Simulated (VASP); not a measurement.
# SnSeS in VASP: a series of runs, part 2 of 2

VASP 6.6.1. The steps go on from the part before.

### Step 3. Relaxation of the atoms, PBE+D3(BJ)

This run uses another cell than the first one.

Contents of INCAR:

```
PREC = Accurate ; ENCUT = 450
EDIFF = 1E-7 ; ISMEAR = 0
SIGMA = 0.05 ; LREAL = False
LASPH = True ; NELM = 120
ALGO = Normal ; ISIF = 2
LWAVE = False ; LCHARG = False
LDIPOL = True ; IDIPOL = 3
DIPOL = 0.5 0.5 0.501 ; GGA = PE
IVDW = 12 ; IBRION = 2
NSW = 60 ; EDIFFG = -0.04
GGA_COMPAT = False ; NELMIN = 4
NELMDL = -8
```

Contents of KPOINTS:

```
Automatic mesh
0
Gamma
  9 9 1
```

Contents of POSCAR:

```
SnSeS
1.0
    3.7443705272      0.0000000000      0.0000000000
   -1.8721852636      3.2427199977      0.0000000000
    0.0000000000      0.0000000000     21.0852874116
Sn S Se
1 1 1
Direct
    0.0000000000      0.0000000000      0.5037276394
    0.3333333333      0.6666666667      0.5731620905
    0.6666666667      0.3333333333      0.4268379095
```

Potentials or basis: VASP PAW PBE potentials, release 64 (Sn_d, S, Se).

The run is started by

```bash
$ cat potpaw_PBE.64/Sn_d/POTCAR potpaw_PBE.64/S/POTCAR potpaw_PBE.64/Se/POTCAR > POTCAR
$ mpirun -np 1 vasp_std > vasp.out
```

OUTCAR:

```text
PREC = Accurate
   ENCUT = 450
   EDIFF = 1E-7
   ISMEAR = 0
   LREAL = False
   LASPH = True
   NELM = 120
   ISIF = 2
   GGA = PE
   IVDW = 12
   IBRION = 2
   NSW = 60
   EDIFFG = -0.04
   NELMIN = 4
   NELMDL = -8
 IVDW          = 12

 ion  position               nearest neighbor table
   1  0.000  0.000  0.504-   2 2.61   2 2.61   2 2.61   3 2.70   3 2.70   3 2.70
   2  0.333  0.667  0.573-   1 2.61   1 2.61   1 2.61
   3  0.667  0.333  0.427-   1 2.70   1 2.70   1 2.70

  LATTYP: Found a hexagonal cell.
 ALAT       =     3.7443705272
 C/A-ratio  =     5.6311968216

  Lattice vectors:

 A1 = (   3.7443705272,   0.0000000000,   0.0000000000)
 A2 = (  -1.8721852636,   3.2427199977,   0.0000000000)
 A3 = (   0.0000000000,   0.0000000000,  21.0852874116)

Analysis of symmetry for initial positions (statically):
=====================================================================
 Subroutine PRICEL returns:
 Original cell was already a primitive cell.

 Routine SETGRP: Setting up the symmetry group for a
 hexagonal supercell.

 Subroutine GETGRP returns: Found  6 space group operations
 (whereof  6 operations were pure point group operations)
 out of a pool of 24 trial point group operations.

The static configuration has the point symmetry C_3v.

Analysis of symmetry for dynamics (positions and initial velocities):
=====================================================================
 Subroutine PRICEL returns:
 Original cell was already a primitive cell.

 Routine SETGRP: Setting up the symmetry group for a
 hexagonal supercell.

 Subroutine GETGRP returns: Found  6 space group operations
 (whereof  6 operations were pure point group operations)
 out of a pool of 24 trial point group operations.

The dynamic configuration has the point symmetry C_3v.
[... 111 lines left out ...]
  Thomas-Fermi vector in A             =   1.863555
   LORBIT       =      0    0 simple, 1 ext, 2 COOP (PROOUT), +10 PAW based schemes
   GGA     = PE    functional components
   LHFCALC =     F    Hartree Fock is set to
   AEXX    =    0.0000 exact exchange contribution
   IVDW    =    12    specifies the selected vdW correction
   LEPSILON=     F    determine dielectric tensor
   LRPA    =     F    only Hartree local field effects (RPA)
 conjugate gradient relaxation of ions
 non-spin polarized calculation
 Gauss-broadening in eV      SIGMA  =   0.05
  energy-cutoff  :      450.00
  volume of cell :      256.02
 maximum number of plane-waves:      5605
 NGX is ok and might be reduce to    28
   NGX = 13   NGY = 13   NGZ = 73

 number of electron      25.9999994 magnetization

 dipolmoment           0.000000      0.000000      0.021130 electrons x Angstroem

 Free energy of the ion-electron system (eV)
  ---------------------------------------------------
  ext. energy  EPLUGINS =         0.00000000
  ---------------------------------------------------
  free energy    TOTEN  =       -12.48877049 eV

  energy without entropy =      -12.48877049  energy(sigma->0) =      -12.48877049

 E-fermi :  -2.8672     XC(G=0):  -3.2025

 val. band max:       -3.1204429945   @ k =   0.0000   0.0000   0.0000
 cond. band min:      -2.1363562456   @ k =   0.4444   0.0000   0.0000
 fundamental gap:      0.9840867489
 Fermi energy:        -2.8671551229

 k-point     1 :       0.0000    0.0000    0.0000
  band No.  band energies     occupation
      1     -24.3131      2.00000
      2     -24.3131      2.00000
      3     -24.2744      2.00000
      4     -24.2575      2.00000
      5     -24.2575      2.00000
      6     -16.7792      2.00000
[... 217 lines left out ...]
      4     -24.2580      2.00000
      5     -24.2361      2.00000
      6     -14.7050      2.00000
[... 9 lines left out ...]
     16       2.3719      0.00000
     17       3.6322      0.00000

------------------------ aborting loop because EDIFF is reached ----------------------------------------

 vacuum level on the upper side and lower side of the slab       (xc-potential included)         0.075        -0.223

 Edisp (eV)   -0.72759

 E8    (eV) :    -0.3297

  FORCE on cell =-STRESS in cart. coord.  units (eV):
  Direction    XX          YY          ZZ          XY          YZ          ZX
  --------------------------------------------------------------------------------------
  -------------------------------------------------------------------------------------
  Total       0.00090     0.00090    -0.01211     0.00000     0.00000     0.00000
  in kB       0.00565     0.00565    -0.07581     0.00000     0.00000     0.00000
  external pressure =       -0.02 kB  Pullay stress =        0.00 kB

 VOLUME and BASIS-vectors are now :
 -----------------------------------------------------------------------------
  energy-cutoff  :      450.00
  volume of cell :      256.02
      direct lattice vectors                 reciprocal lattice vectors
     3.744370527  0.000000000  0.000000000     0.267067587  0.154191543  0.000000000
    -1.872185264  3.242719998  0.000000000     0.000000000  0.308383086  0.000000000
     0.000000000  0.000000000 21.085287412     0.000000000  0.000000000  0.047426434

 POSITION                                       TOTAL-FORCE (eV/Angst)
 -----------------------------------------------------------------------------------
      0.00000      0.00000     10.62124        -0.000000      0.000000      0.013491
     -0.00000      2.16181     12.08529         0.000000      0.000000     -0.005989
      1.87219      1.08091      9.00000         0.000000     -0.000000     -0.007502
 -----------------------------------------------------------------------------------
    total drift:                               -0.000000     -0.000000     -0.000657

  FREE ENERGIE OF THE ION-ELECTRON SYSTEM (eV)
  ---------------------------------------------------
  free  energy   TOTEN  =       -13.2163555419 eV

  energy  without entropy=      -13.2163555419  energy(sigma->0) =      -13.21635554

 reached required accuracy - stopping structural energy minimisation

 vacuum level on the upper side and lower side of the slab         3.117         2.816
```

Run time: 92 s. Hardware: 1 thread of Intel Xeon (Emerald Rapids), shared host; peak memory 0.34 GiB.

Results:

* Free energy: -13.2164 eV
* Largest force after relaxing: 0.013 eV/Å
* Band gap on the k mesh: 0.98 eV (least direct gap 1.42 eV)
* Dispersion energy per atom: -0.243 eV

Forces in eV/Å, atoms in the order of the input:
```
Sn   0.000  0.000  0.013
S    0.000  0.000 -0.006
Se   0.000  0.000 -0.008
```

Final structure:
```yaml
crystal:
  lattice:
    - [3.74437, 0.00000, 0.00000]
    - [-1.87219, 3.24272, 0.00000]
    - [0.00000, 0.00000, 21.08529]
  atoms:
    - { symbol: Sn, position: [0.00000, 0.00000, 0.50373] }
    - { symbol: S, position: [0.33333, 0.66667, 0.57316] }
    - { symbol: Se, position: [0.66667, 0.33333, 0.42684] }
```

Caveat: the relaxation stopped at its first step, so nothing moved; spin-orbit coupling is left out, which moves the levels of the heavy elements.
